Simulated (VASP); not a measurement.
A run of VASP 6.6.1 is set up as follows.

Contents of INCAR:

```
SYSTEM = MoS2
PREC     = Accurate       ! precision mode
ENCUT    = 400            ! plane-wave cutoff, eV
EDIFF    = 1E-6           ! SCF threshold, eV
ISMEAR   = 0              ! smearing method
SIGMA    = 0.05           ! smearing width, eV
LREAL    = .False.        ! projectors in reciprocal space
LASPH    = .True.         ! aspherical terms in the spheres
NELM     = 120            ! most SCF steps
ALGO     = Normal         ! electronic algorithm
ISIF     = 2              ! what is computed and relaxed
LWAVE    = .False.        ! write WAVECAR
LCHARG   = .False.        ! write CHGCAR
LDIPOL   = .True.       
IDIPOL   = 3            
DIPOL    = 0.5 0.5 0.299
GGA      = PE             ! functional
IVDW     = 12             ! dispersion correction
NBANDS   = 20             ! bands
GGA_COMPAT= .False.      
NELMDL   = -8
```

Contents of KPOINTS:

```
regular mesh
0
Gamma
  9 9 1
  0 0 0
```

The input POSCAR:

```
MoS2
1.0
    3.1540358824      0.0000000000      0.0000000000
   -1.5770179412      2.7314751986      0.0000000000
    0.0000000000      0.0000000000     18.6349135616
Mo S
1 2
Direct
    0.0000000000      0.0000000000      0.2987648299
    0.3333333333      0.6666666667      0.3828788118
    0.3333333333      0.6666666667      0.2146508481
```

Potentials or basis: VASP PAW PBE potentials, release 64 (Mo_sv, S).

Launch:

```console
$ cat potpaw_PBE.64/Mo_sv/POTCAR potpaw_PBE.64/S/POTCAR > POTCAR
$ mpirun -np 1 vasp_std > vasp.out
```

**Question.** Predict the largest force.

**Answer.** 0.009 eV/Å.

**Question.** Predict the band gap on the k mesh.

**Answer.** 1.78 eV.

Forces in eV/Å, atoms in the order of the input:
```
Mo   0.000  0.000  0.000
S    0.000  0.000 -0.009
S    0.000  0.000  0.009
```

Run time: the PBE+D3(BJ) single point behind this (3 atoms in its input) took 42 s of wall time on one MPI rank of Intel Xeon 8481C. The host was shared with other jobs.
